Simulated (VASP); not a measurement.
**Te2Mo: single point with PBE**

Slab: Te2Mo, a slab with vacuum.

```
Mo Te
1.0
     3.56136    0.00000    0.00000
    -1.78068    3.08423    0.00000
     0.00000    0.00000   31.53418
Mo Te
1 2
Direct
  0.33333 0.66667 0.28540
  0.66667 0.33333 0.34214
  0.66667 0.33333 0.22867
```

| Item | Value |
| --- | --- |
| Program | VASP 6.6.1 |
| Task | single point |
| Functional | PBE |
| Potentials or basis | VASP PAW PBE potentials, release 64 (Mo_sv, Te) |
| Cutoff | 520 eV |
| k mesh | 6 × 6 × 1 |
| Occupations | gaussian, width 0.01 eV |
| Spin | no spin polarisation |

* Largest force: 0.244 eV/Å
* Band gap on the k mesh: 1.04 eV, direct

Forces on the atoms (eV/Å):
```
Mo   0.000  0.000  0.000
Te   0.000  0.000  0.244
Te   0.000  0.000 -0.244
```

Levels at points of the mesh, in eV from the valence-band top:
```csv
k point,band 9,band 10,band 11,band 12,band 13,band 14,band 15,band 16,band 17,band 18
"(0.00, 0.00, 0.00)",-1.70,-1.61,-0.91,-0.91,-0.38,3.06,3.06,3.36,3.36,4.24
"(0.50, 0.00, 0.00)",-3.30,-2.30,-1.54,-0.71,-0.35,1.38,1.73,3.32,3.71,3.98
```

Run time: 95 s on 1 thread of Intel Xeon 6975P-C, with other jobs on the host, peak memory 0.45 GiB.

Caveat: spin-orbit coupling is left out, which moves the levels of the heavy elements.
